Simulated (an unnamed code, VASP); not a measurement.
BN: VASP beside the unnamed code

File POSCAR:

```
BN
1.0
    2.5539396017      0.0000000000      0.0000000000
   -1.2769698009      2.2117765748      0.0000000000
    0.0000000000      0.0000000000      4.2268550000
B N
2 2
Direct
    0.6666666667      0.3333333333      0.9997240000
    0.3333333333      0.6666666667      0.4997240000
    0.5793227787      0.2693931696      0.6489342518
    0.3333333333      0.6666666667      0.1252760000
```

The input INCAR.step1:

```
SYSTEM = BN
PREC = Accurate
ENCUT = 520
ISMEAR = 0
SIGMA = 0.05
LREAL = .FALSE.
LASPH = .TRUE.
NELM = 100
NBANDS = 16
GGA = PE
ALGO = Normal
EDIFF = 1E-4
LWAVE = .TRUE.
LCHARG = .FALSE.
```

File INCAR.step2:

```
SYSTEM = BN
PREC = Accurate
ENCUT = 520
EDIFF = 1E-6
ISMEAR = 0
SIGMA = 0.05
LREAL = .FALSE.
LASPH = .TRUE.
NELM = 100
ALGO = Normal
ISIF = 2
LWAVE = .FALSE.
LCHARG = .FALSE.
METAGGA = R2SCAN
LMIXTAU = .TRUE.
NBANDS = 16
ISTART = 1
```

KPOINTS

```
Automatic mesh
0
G
  12 12 6
  0 0 0
```

Input for the unnamed code:

```yaml
crystal:
  lattice:
    - [2.5539396017, 0.0, 0.0]
    - [-1.2769698009, 2.2117765748, 0.0]
    - [0.0, 0.0, 4.226855]
  atoms:
    - { symbol: B, position: [0.6666666667, 0.3333333333, 0.999724] }
    - { symbol: B, position: [0.3333333333, 0.6666666667, 0.499724] }
    - { symbol: "N", position: [0.5793227787, 0.2693931696, 0.6489342518] }
    - { symbol: "N", position: [0.3333333333, 0.6666666667, 0.125276] }
basis:
  ecutwfc: 500
kpoints:
  mp_grid: { grid: [12, 12, 6] }
hamiltonian:
  xc: r2scan
scf:
  occupations: { method: gaussian, width: 0.05 }
output:
  forces: true
  stress: true
  eigenvalues: true
  write_density: true
  write_potential: true
  elf: true
  volumetric_format: npy
```

Alike in both runs: task single point; functional r2SCAN; k mesh 12 × 12 × 6; occupations gaussian, width 0.05 eV; no spin polarisation.

```csv
,VASP,unnamed code
version,VASP 6.6.1,unnamed code
potentials or method,"VASP PAW PBE potentials, release 64 (B, N)","scalar-relativistic, plane waves, PAW"
plane-wave cutoff (eV),520,500
valence electrons in the cell,16,16
```

```csv
,VASP,unnamed code,unnamed code less VASP
gap on the k mesh at the Fermi level (eV),4.13,4.15,+0.022
least direct gap on the mesh (eV),7.72,7.72,-0.003
pressure (GPa),1.7,0.7,-1.02
"traceless stress, the component that is largest in VASP (GPa)",2.18,2.15,-0.034
rms of the force components (eV/Å),1.577,1.575,-0.0026
```

VASP's potentials were made for PBE, not for r2SCAN. Atom by atom the forces differ by 0.006 eV/Å (rms over components).

Cost of the runs:

- unnamed code: 70 s of wall time on 1 thread of an Intel Xeon at 2.5 GHz (Skylake/Cascade Lake), started by `dft run input.yaml --threads 1 --pin off --max-ram 2560MiB --backend cpu --events-out ev --progress --plain --runs-dir out`.

Each time is that of a single run on a host shared with other jobs, which can slow it. A time includes anything else that the run computed. The unnamed code was a development build. These times show the scale of the cost.
